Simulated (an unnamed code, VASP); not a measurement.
## TaSe2: VASP beside the unnamed code

```
CELL_PARAMETERS angstrom
3.42689 0.00000 0.00000
-1.71344 2.96777 0.00000
0.00000 0.00000 70.72416
ATOMIC_POSITIONS crystal
Se 0.33333 0.66667 0.31451
Se 0.33333 0.66667 0.36207
Se 0.66667 0.33333 0.40452
Se 0.66667 0.33333 0.45200
Se 0.33333 0.66667 0.49427
Se 0.33333 0.66667 0.54175
Se 0.66667 0.33333 0.58420
Se 0.66667 0.33333 0.63176
Ta 0.66667 0.33333 0.33838
Ta 0.33333 0.66667 0.42827
Ta 0.66667 0.33333 0.51800
Ta 0.33333 0.66667 0.60789
```

Alike in both runs: functional PBE; dispersion D3(BJ); k mesh 12 × 12 × 1; occupations gaussian, width 0.05 eV; no spin polarisation.

The unnamed code relaxed the structure, and its values are those at the end. VASP's run is a single point on that final structure, the one shown.

```csv
,VASP,unnamed code
version,VASP 6.6.1,unnamed code
potentials or method,"VASP PAW PBE potentials, release 64 (Se, Ta_pv), cutoff 400 eV","plane-wave PAW, scalar-relativistic"
valence electrons in the cell,92,180
```

VASP gave:

* rms of the force components (eV/Å): 0.017

Q: What did the unnamed code give for the same quantities?

A: rms of the force components (eV/Å): 0.001.

VASP's potentials hold 92 valence electrons a cell and the unnamed code's 180, so a difference there can come from the potentials and not from the codes. The unnamed code's warnings: slab cell height set.

Spin-orbit coupling is off throughout.

How long it took:

|  | VASP | unnamed code |
| --- | --- | --- |
| wall time | not given | 202 s |
| run on | 1 core | 8 threads |
| processor | Intel Xeon Platinum 8375C (Ice Lake) | AMD EPYC 7R43 (Zen 3) |
| launch command | `mpirun -np 1 vasp_std > vasp.out` | `dft run input.yaml --threads 8 --pin off --max-ram 30720MiB --backend cpu --events-out ev --progress --plain --runs-dir out` |

Each run was timed once on a host shared with other jobs, which can slow it. The unnamed code's time covers its whole relaxation, of 11 steps. The unnamed code was a development build. These times show the scale of the cost.
